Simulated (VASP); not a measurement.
Input of a VASP 6.6.1 run:

INCAR

```
  ALGO = Fast
  EDIFF = 1E-7
  ENCUT = 520
  GGA = PS
  ISIF = 2
  ISMEAR = 0
  LASPH = True
  LCHARG = False
  LREAL = False
  LWAVE = False
  NBANDS = 36
  NELM = 60
  PREC = Accurate
  SIGMA = 0.15
```

File KPOINTS:

```
k-points
0
Gamma
  8 8 14
```

File POSCAR:

```
Ni3O4
1.0
    2.9242323582     -3.9238236797      0.0000000000
    2.9242323582      3.9238236797      0.0000000000
    0.0000000000      0.0000000000      2.8472645958
Ni O
3 4
Direct
    0.5000000000      0.0000000000      0.5000000000
    0.0000000000      0.5000000000      0.5000000000
    0.0000000000      0.0000000000      0.0000000000
    0.7878888826      0.7878888826      0.5000000000
    0.2121111174      0.2121111174      0.5000000000
    0.2371644473      0.7628355527      0.0456578571
    0.7628355527      0.2371644473     -0.0456578571
```

Potentials or basis: VASP PAW PBE potentials, release 64 (Ni, O).

The run is started by

```bash
$ cat potpaw_PBE.64/Ni/POTCAR potpaw_PBE.64/O/POTCAR > POTCAR
$ mpirun -np 1 vasp_std > vasp.out
```

Problem. What does it give for the band gap on the k mesh?

Solution. Zero (bands 27 and 28 overlap by 0.36 eV).

Problem. Estimate the largest force.

Solution. 0.083 eV/Å.

Problem. Predict the pressure.

Solution. 1.1 GPa.

Forces on the atoms (eV/Å):
```
Ni   0.000  0.000  0.000
Ni   0.000  0.000  0.000
Ni   0.000  0.000  0.000
O   -0.064  0.000  0.000
O    0.064  0.000  0.000
O    0.000 -0.062 -0.056
O    0.000  0.062  0.056
```

Caveat: the cell differs from its parent crystal (atoms displaced along a vibrational mode); the PAW data sets were made with another functional, which shifts forces and pressure a little; the run has no spin polarisation; semilocal functionals often make such compounds metallic where correlation or magnetic order opens a gap, which also shifts bond lengths. Spin polarisation is off, so any magnetic state and its effect on volume and gap are missing.

Time and hardware: the PBEsol single point behind this (7 atoms in its input) took 14 min of wall time on one MPI rank of virtual AMD Turin. The host was shared with other jobs, which can slow a run.
